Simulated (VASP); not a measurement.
# Cs3YGa6 in VASP: single point with PBE

Aim: the single point of Cs3YGa6 with PBE.

Everything below comes from runs of VASP 6.6.1. Logs are shortened: lines on timing, memory, paths and dates and some standing lists are left out, and cuts for length are marked.

## 1. The cell of the first run

The cell holds a disordered packing, 10 atoms: a = 5.901 Å, b = 6.620 Å, c = 7.406 Å, α = 97.52°, β = 102.67°, γ = 96.23°.

## 2. Single point, PBE

Input file INCAR:

```
SYSTEM = Cs3YGa6
PREC     = Accurate       ! precision mode
ENCUT    = 520            ! plane-wave cutoff, eV
EDIFF    = 1E-7           ! SCF threshold, eV
ISMEAR   = -1             ! smearing method
SIGMA    = 0.1            ! smearing width, eV
LREAL    = .False.        ! projectors in reciprocal space
LASPH    = .True.         ! aspherical terms in the spheres
NELM     = 60             ! most SCF steps
ALGO     = Normal         ! electronic algorithm
ISIF     = 2              ! what is computed and relaxed
LWAVE    = .False.        ! write WAVECAR
LCHARG   = .False.        ! write CHGCAR
GGA      = PE             ! functional
NBANDS   = 69             ! bands
```

Input file KPOINTS:

```
Automatic mesh
0
Gamma
  3 3 3
  0 0.5 0.5
```

Input file POSCAR:

```
Cs3YGa6
1.0
    5.7060500000     -1.2027570000     -0.9049890000
    0.6232490000      6.5894410000     -0.1450940000
   -0.6738320000     -0.7489380000      7.3374540000
Y Cs Ga
1 3 6
Direct
    0.3716030000      0.9591770000      0.7639580000
    0.1317050000      0.9776560000      0.2258530000
    0.7895110000      0.7659720000      0.5433210000
    0.2807070000      0.4258110000      0.6064840000
    0.1016170000      0.2498450000      0.9197930000
    0.5324820000      0.3455480000      0.2790320000
    0.1533010000      0.5054670000      0.1965130000
    0.0756340000      0.6361650000      0.9040970000
    0.7270280000      0.2126310000      0.0411560000
    0.6084470000      0.7508530000      0.0393670000
```

Potentials or basis: VASP PAW PBE potentials, release 64 (Y_sv, Cs_sv, Ga_d).

Launch:

```
> cat potpaw_PBE.64/Y_sv/POTCAR potpaw_PBE.64/Cs_sv/POTCAR potpaw_PBE.64/Ga_d/POTCAR > POTCAR
> mpirun -np 1 vasp_std > vasp.out
```

OUTCAR:

```text
SYSTEM = Cs3YGa6
   PREC = Accurate
   ENCUT = 520
   EDIFF = 1E-7
   ISMEAR = -1
   LREAL = .False.
   LASPH = .True.
   NELM = 60
   ISIF = 2
   GGA = PE

 ion  position               nearest neighbor table
   1  0.372  0.959  0.764-   9 2.81  10 2.81   5 2.91   8 3.04   3 3.48   4 3.50   3 3.51   4 3.51

   2  0.132  0.978  0.226-   8 3.00
   3  0.790  0.766  0.543-   1 3.48   1 3.51
   4  0.281  0.426  0.606-   8 3.00   1 3.50   1 3.51
   5  0.102  0.250  0.920-   7 2.42   9 2.56   8 2.59   1 2.91
   6  0.532  0.346  0.279-   9 2.43   7 2.57
   7  0.153  0.505  0.197-   8 2.41   5 2.42   6 2.57   9 2.92
   8  0.076  0.636  0.904-   7 2.41   5 2.59   2 3.00   4 3.00   1 3.04
   9  0.727  0.213  0.041-   6 2.43   5 2.56   1 2.81   7 2.92
  10  0.608  0.751  0.039-   1 2.81

  LATTYP: Found a triclinic cell.
 ALAT       =    15.1471155858
 B/A-ratio  =     0.9948918616
 C/A-ratio  =     1.1110767589
 COS(alpha) =     0.0047800393
 COS(beta)  =     0.6044550914
 COS(gamma) =     0.7962482055

  Lattice vectors:

 A1 = ( -10.1150190000,   9.7438930000,  -5.6725700000)
 A2 = (  -4.4595520000,  14.3816390000,   0.6148010000)
 A3 = ( -10.6876850000,  -2.6860510000, -12.7198360000)

Analysis of symmetry for initial positions (statically):
=====================================================================
 Subroutine PRICEL returns:
 Original cell was already a primitive cell.

 Routine SETGRP: Setting up the symmetry group for a
 triclinic supercell.

 Subroutine GETGRP returns: Found  1 space group operations
 (whereof  1 operations were pure point group operations)
 out of a pool of  2 trial point group operations.

The static configuration has the point symmetry C_1 .

Analysis of symmetry for dynamics (positions and initial velocities):
=====================================================================
 Subroutine PRICEL returns:
 Original cell was already a primitive cell.

 Routine SETGRP: Setting up the symmetry group for a
 triclinic supercell.

 Subroutine GETGRP returns: Found  1 space group operations
 (whereof  1 operations were pure point group operations)
 out of a pool of  2 trial point group operations.

The dynamic configuration has the point symmetry C_1 .

 Subroutine INISYM returns: Found  1 space group operations
 (whereof  1 operations are pure point group operations),
 and found     1 'primitive' translations

----------------------------------------------------------------------------------------

                                     Primitive cell

  volume of cell :     277.0527

  direct lattice vectors                    reciprocal lattice vectors
     5.706050000 -1.202757000 -0.904989000     0.174122321 -0.016153217  0.014341682
     0.623249000  6.589441000 -0.145094000     0.034300174  0.148917781  0.018350063
    -0.673832000 -0.748938000  7.337454000     0.022154215  0.000952455  0.138418796

  length of vectors
     5.901240217  6.620439885  7.406293870     0.175457097  0.153914692  0.140183735

  position of ions in fractional coordinates (direct lattice)
     0.371603000  0.959177000  0.763958000
     0.131705000  0.977656000  0.225853000
     0.789511000  0.765972000  0.543321000
     0.280707000  0.425811000  0.606484000
     0.101617000  0.249845000  0.919793000
     0.532482000  0.345548000  0.279032000
     0.153301000  0.505467000  0.196513000
     0.075634000  0.636165000  0.904097000
     0.727028000  0.212631000  0.041156000
     0.608447000  0.750853000  0.039367000

  ion indices of the primitive-cell ions
   primitive index   ion index
                 1           1
                 2           2
                 3           3
                 4           4
                 5           5
                 6           6
                 7           7
                 8           8
                 9           9
                10          10

----------------------------------------------------------------------------------------

 KPOINTS: Automatic mesh

Automatic generation of k-mesh.
 Grid dimensions read from file:
 generate k-points for:    3    3    3

 Generating k-lattice:

  Cartesian coordinates                     Fractional coordinates (reciprocal lattice)
     0.058040774 -0.005384406  0.004780561     0.333333333  0.000000000 -0.000000000
     0.011433391  0.049639260  0.006116688    -0.000000000  0.333333333 -0.000000000
     0.007384738  0.000317485  0.046139599    -0.000000000  0.000000000  0.333333333

  Length of vectors
     0.058485699  0.051304897  0.046727912

  Shift w.r.t. Gamma in fractional coordinates (k-lattice)
     0.000000000  0.500000000  0.500000000

 Subroutine IBZKPT returns following result:
 ===========================================

 Found     14 irreducible k-points:

 Following reciprocal coordinates:
            Coordinates               Weight
 -0.000000  0.166667  0.166667      2.000000
  0.333333  0.166667  0.166667      2.000000
 -0.333333  0.166667  0.166667      2.000000
  0.000000  0.500000  0.166667      2.000000
  0.333333  0.500000  0.166667      2.000000
 -0.333333  0.500000  0.166667      2.000000
  0.000000 -0.166667  0.166667      2.000000
  0.333333 -0.166667  0.166667      2.000000
 -0.333333 -0.166667  0.166667      2.000000
  0.000000  0.166667  0.500000      2.000000
  0.333333  0.166667  0.500000      2.000000
 -0.333333  0.166667  0.500000      2.000000
  0.000000  0.500000  0.500000      1.000000
  0.333333  0.500000  0.500000      2.000000
   k-points           NKPTS =     14   k-points in BZ     NKDIM =     14   number of bands    NBANDS=     69
   number of dos      NEDOS =    301   number of ions     NIONS =     10
   total plane-waves  NPLWV = 134400
   dimension x,y,z NGX =    48 NGY =   50 NGZ =   56
   dimension x,y,z NGXF=    96 NGYF=  100 NGZF=  112
   ions per type =               1   3   6
   NGX,Y,Z   is equivalent  to a cutoff of  13.52, 12.56, 12.57 a.u.
   NGXF,Y,Z  is equivalent  to a cutoff of  27.04, 25.11, 25.14 a.u.
 SYSTEM =  Cs3YGa6
   PREC   = accura    normal or accurate (medium, high low for compatibility)
   ISTART =      0    job   : 0-new  1-cont  2-samecut
   ICHARG =      2    charge: 1-file 2-atom 10-const
   ISPIN  =      1    spin polarized calculation?
   LNONCOLLINEAR =      F non collinear calculations
   LSORBIT =      F    spin-orbit coupling
   LASPH  =      T    aspherical Exc in radial PAW
   ENCUT  =  520.0 eV  38.22 Ry    6.18 a.u.  10.97 12.31 13.77*2*pi/ulx,y,z
   NELM   =     60;   NELMIN=  2; NELMDL= -5     # of ELM steps
   EDIFF  = 0.1E-06   stopping-criterion for ELM
   LREAL  =      F    real-space projection
   EDIFFG = 0.1E-05   stopping-criterion for IOM
   NSW    =      0    number of steps for IOM
   IBRION =     -1    ionic relax: 0-MD 1-quasi-New 2-CG
   NFREE  =      0    steps in history (QN), initial steepest desc. (CG)
   ISIF   =      2    stress and relaxation
   ISYM   =      2    0-nonsym 1-usesym 2-fastsym
   POTIM  = 0.5000    time-step for ionic-motion
   TEBEG  =    0.0;   TEEND  =   0.0 temperature during run
   PSTRESS=    0.0 pullay stress
   NELECT =     116.0000    total number of electrons
   NUPDOWN=      -1.0000    fix difference up-down
   EMIN   =  10.00;   EMAX   =-10.00  energy-range for DOS
   EFERMI =   0.00;   METHOD = LEGACY
   ISMEAR =    -1;   SIGMA  =   0.10  broadening in eV -4-tet -1-fermi 0-gaus
   EFERMI_NEDOS =   21; number of points for ismear=-14 and -15
   IALGO  =     38    algorithm
   IMIX   =      4    mixing-type and parameters
     AMIX     =   0.40;   BMIX     =  1.00
     AMIX_MAG =   1.60;   BMIX_MAG =  1.00
  volume/ion in A,a.u.               =      27.71       186.96
  Fermi-wavevector in a.u.,A,eV,Ry     =   1.224729  2.314402 20.408214  1.499961
  Thomas-Fermi vector in A             =   2.359793
   LORBIT       =      0    0 simple, 1 ext, 2 COOP (PROOUT), +10 PAW based schemes
   GGA     = PE    functional components
   LHFCALC =     F    Hartree Fock is set to
   AEXX    =    0.0000 exact exchange contribution
   IVDW    =     0    specifies the selected vdW correction
   LEPSILON=     F    determine dielectric tensor
   LRPA    =     F    only Hartree local field effects (RPA)
 non-spin polarized calculation
  energy-cutoff  :      520.00
  volume of cell :      277.05
 maximum number of plane-waves:      7482
 NGX is ok and might be reduce to    48

 number of electron     116.0000012 magnetization

 Free energy of the ion-electron system (eV)
  ---------------------------------------------------
  ext. energy  EPLUGINS =         0.00000000
  ---------------------------------------------------
  free energy    TOTEN  =       -21.12241458 eV

  energy without entropy =      -20.87037197  energy(sigma->0) =      -20.99639327

 E-fermi :   3.9991     XC(G=0):  -9.5584

 val. band max:        3.9955140985   @ k =  -0.3333   0.1667   0.5000
 cond. band min:       4.0055657223   @ k =  -0.0000   0.1667   0.1667
 fundamental gap:      0.0100516239
 Fermi energy:         3.9990635977

 k-point     1 :      -0.0000    0.1667    0.1667
  band No.  band energies     occupation
      1     -39.0876      2.00000
      2     -19.2369      2.00000
      3     -19.1566      2.00000
      4     -19.1383      2.00000
      5     -18.8265      2.00000
      6     -18.5850      2.00000
[... 61 lines left out ...]
     68       6.6664      0.00000
     69       6.7778      0.00000

 k-point     2 :       0.3333    0.1667    0.1667
  band No.  band energies     occupation
      1     -39.0876      2.00000
      2     -19.2252      2.00000
      3     -19.1945      2.00000
      4     -19.1356      2.00000
      5     -18.7763      2.00000
      6     -18.6119      2.00000
[... 853 lines left out ...]
     68       6.3529      0.00000
     69       6.8634      0.00000

 k-point    14 :       0.3333    0.5000    0.5000
  band No.  band energies     occupation
      1     -39.0876      2.00000
      2     -19.2290      2.00000
      3     -19.1930      2.00000
      4     -19.1693      2.00000
      5     -18.7707      2.00000
      6     -18.5753      2.00000
[... 61 lines left out ...]
     68       6.7695      0.00000
     69       7.2231      0.00000

------------------------ aborting loop because EDIFF is reached ----------------------------------------

  FORCE on cell =-STRESS in cart. coord.  units (eV):
  Direction    XX          YY          ZZ          XY          YZ          ZX
  --------------------------------------------------------------------------------------
  -------------------------------------------------------------------------------------
  Total        8.8587067     17.5984450     20.6992666     -0.4696909     -0.0064078     -0.5153597
  in kB       51.2293171    101.7706477    119.7024946     -2.7161913     -0.0370561     -2.9802911
  external PRESSURE =      90.9008198 kB  Pullay stress =       0.0000000 kB

 VOLUME and BASIS-vectors are now :
 -----------------------------------------------------------------------------
  energy-cutoff  :      520.00
  volume of cell :      277.05
      direct lattice vectors                 reciprocal lattice vectors
     5.706050000 -1.202757000 -0.904989000     0.174122321 -0.016153217  0.014341682
     0.623249000  6.589441000 -0.145094000     0.034300174  0.148917781  0.018350063
    -0.673832000 -0.748938000  7.337454000     0.022154215  0.000952455  0.138418796

 POSITION                                       TOTAL-FORCE (eV/Angst)
 -----------------------------------------------------------------------------------
      2.20341      5.30133      5.13004         0.007308      0.180702      0.265171
      1.20865      6.11465      1.39614         0.403585      0.120492      1.645712
      4.61627      3.69082      3.16096        -0.295537      0.812400     -0.645143
      1.45845      2.01402      4.13423         0.408202     -0.576524      0.105446
      0.11576      0.83525      6.62073        -0.425165     -0.769216     -0.887063
      3.06571      1.42754      1.51536         0.486745      0.035185     -0.801394
      1.05736      2.99919      1.22983        -0.207365      0.056719      0.831257
      0.21885      3.42389      6.47302        -0.047039      0.452210     -0.188593
      4.25325      0.49586     -0.38682         0.046258      0.442743     -0.267536
      3.91327      4.18640     -0.37073        -0.376992     -0.754709     -0.057856
 -----------------------------------------------------------------------------------
    total drift:                               -0.000074      0.000672     -0.000280

  FREE ENERGIE OF THE ION-ELECTRON SYSTEM (eV)
  ---------------------------------------------------
  free  energy   TOTEN  =       -21.1224145829 eV

  energy  without entropy=      -20.8703719652  energy(sigma->0) =      -20.99639327
```

Wall time 8.9 min (1 thread of Intel Xeon Platinum 8375C at 2.90GHz (Ice Lake), shared host); peak memory 0.47 GiB.

Results:

```
Free energy            : -21.1224 eV
Pressure               : 9.1 GPa
Largest force          : 1.699 eV/Å
Band gap on the k mesh : zero (bands 58 and 59 overlap by 0.08 eV)
```

Forces in eV/Å, atoms in the order of the input:
```
Y    0.007  0.181  0.265
Cs   0.404  0.120  1.646
Cs  -0.296  0.812 -0.645
Cs   0.408 -0.577  0.105
Ga  -0.425 -0.769 -0.887
Ga   0.487  0.035 -0.801
Ga  -0.207  0.057  0.831
Ga  -0.047  0.452 -0.189
Ga   0.046  0.443 -0.268
Ga  -0.377 -0.755 -0.058
```

Stress tensor (GPa, compression positive):
```
 5.12 -0.27 -0.30
-0.27 10.18  0.00
-0.30  0.00 11.97
```

Caveat: the k points lie up to 0.37 Å⁻¹ apart; spin-orbit coupling is left out, which moves the levels of the heavy elements.
